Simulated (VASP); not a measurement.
Set up this calculation in VASP 6.6.1, as the native input.

- Task: single point
- Functional: PBE
- Potentials or basis: VASP PAW PBE potentials, release 64 (Bi_d, Te)
- Cutoff: 520 eV
- k mesh: 18 × 18 × 18
- Occupations: gaussian, width 0.15 eV
- Spin: no spin polarisation
- Dipole correction: no
- Further INCAR settings: ALGO = Fast; EDIFF = 1e-06; NBANDS = 18

The structure of BiTe lies in POSCAR:

```
BiTe
1.0
    2.4222948335      1.3985125742      3.3133448231
   -2.4222948335      1.3985125742      3.3133448231
    0.0000000000     -2.7970251484      3.3133448231
Bi Te
1 1
Direct
    0.5000000000      0.5000000000      0.5000000000
    0.0576557416      0.0000000000      0.0000000000
```

This cell differs from its parent crystal: all Te atoms moved -0.250 Å, as atom 2 towards its neighbour atom 2 (Te) at 4.336 Å.

These files were run (other wordings do the same):

INCAR

```
SYSTEM = BiTe
ALGO = Fast ; EDIFF = 1E-6
ENCUT = 520 ; GGA = PE
ISIF = 2 ; ISMEAR = 0
LASPH = .TRUE. ; LCHARG = .FALSE.
LREAL = .FALSE. ; LWAVE = .FALSE.
NBANDS = 18 ; NELM = 60
PREC = Accurate ; SIGMA = 0.15
```

KPOINTS

```
k-points
0
G
  18 18 18
  0 0 0
```

Potentials or basis: VASP PAW PBE potentials, release 64 (Bi_d, Te).

The run is started by

```bash
$ cat potpaw_PBE.64/Bi_d/POTCAR potpaw_PBE.64/Te/POTCAR > POTCAR
$ mpirun -np 1 vasp_std > vasp.out
```

Results of the run:

```
Pressure               : 0.9 GPa
Largest force          : 0.446 eV/Å
Band gap on the k mesh : zero (an odd number of electrons rules out a gap without spin polarisation)
```

Caveat: the cell differs from its parent crystal (all Te atoms moved -0.250 Å, as atom 2 towards its neighbour atom 2 (Te) at 4.336 Å); spin-orbit coupling is left out, which moves the levels of the heavy elements; an odd number of electrons without spin polarisation forces a metal; a magnetic or distorted state may lie lower.

Wall time 11 min on 1 thread of Oxide Virtual Turin-like Processor (shared host), peak memory 1.7 GiB.
